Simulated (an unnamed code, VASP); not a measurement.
BP: VASP beside the unnamed code

The input INCAR:

```
PREC     = Accurate       # precision mode
ENCUT    = 420            # plane-wave cutoff, eV
EDIFF    = 1E-6           # SCF threshold, eV
ISMEAR   = 0              # smearing method
SIGMA    = 0.02           # smearing width, eV
LREAL    = F              # projectors in reciprocal space
LASPH    = T              # aspherical terms in the spheres
NELM     = 120            # most SCF steps
ALGO     = Normal         # electronic algorithm
ISIF     = 2              # what is computed and relaxed
LWAVE    = F              # write WAVECAR
LCHARG   = T              # write CHGCAR
LDIPOL   = T            
IDIPOL   = 3            
DIPOL    = 0.5 0.5 0.500
GGA      = PE             # functional
LELF     = T              # ELF
LVHAR    = T            
LVACPOTAV= T            
NBANDS   = 11             # bands
GGA_COMPAT= F            
NELMDL   = -8
```

Contents of KPOINTS:

```
regular mesh
0
Gamma
  12 12 1
```

The input POSCAR:

```
BP
1.0
    3.0350000000      0.0000000000      0.0000000000
   -1.5175000000      2.6283871005      0.0000000000
    0.0000000000      0.0000000000     28.0000000000
B P
1 1
Direct
    0.3333333333      0.6666666667      0.5127500000
    0.6666666667      0.3333333333      0.4872500000
```

Input for the unnamed code:

```yaml
crystal:
  lattice:
    - [3.035, 0.0, 0.0]
    - [-1.5175, 2.6283871005, 0.0]
    - [0.0, 0.0, 28.0]
  atoms:
    - { symbol: B, position: [0.3333333333, 0.6666666667, 0.51275] }
    - { symbol: P, position: [0.6666666667, 0.3333333333, 0.48725] }
  periodic: [true, true, false]
basis:
  ecutwfc: 420
kpoints:
  mp_grid: { grid: [12, 12, 1] }
hamiltonian:
  xc: pbe
scf:
  occupations: { method: gaussian, width: 0.02 }
output:
  forces: true
  stress: true
  eigenvalues: true
```

Alike in both runs: task single point; functional PBE; k mesh 12 × 12 × 1; occupations gaussian, width 0.02 eV; no spin polarisation.

```csv
,VASP,unnamed code
version,VASP 6.6.1,unnamed code
potentials or method,"VASP PAW PBE potentials, release 64 (B, P)","scalar-relativistic, plane waves, PAW"
plane-wave cutoff (eV),420,420
valence electrons in the cell,8,8
```

The unnamed code gave:

| Property | Result |
| --- | --- |
| gap on the k mesh at the Fermi level (eV) | 0.26 |
| least direct gap on the mesh (eV) | 1.03 |
| rms of the force components (eV/Å) | 1.844 |

Task: Which values does VASP return?

Result: gap on the k mesh at the Fermi level (eV): 0.24; least direct gap on the mesh (eV): 1.02; rms of the force components (eV/Å): 1.852.

Atom by atom the forces differ by 0.008 eV/Å (rms over components). The functional is the same, so the differences come from potentials, cutoffs and numerics.

How long it took:

- unnamed code: 3.3 s of wall time on 1 thread of an AMD EPYC 7R43 (Zen 3), started by `dft run input.yaml --threads 1 --pin off --max-ram 3072MiB --backend cpu --events-out ev --progress --plain --runs-dir out`.

Each run was timed once on a host shared with other jobs, which can slow it. A time includes anything else that the run computed. The unnamed code was a development build.
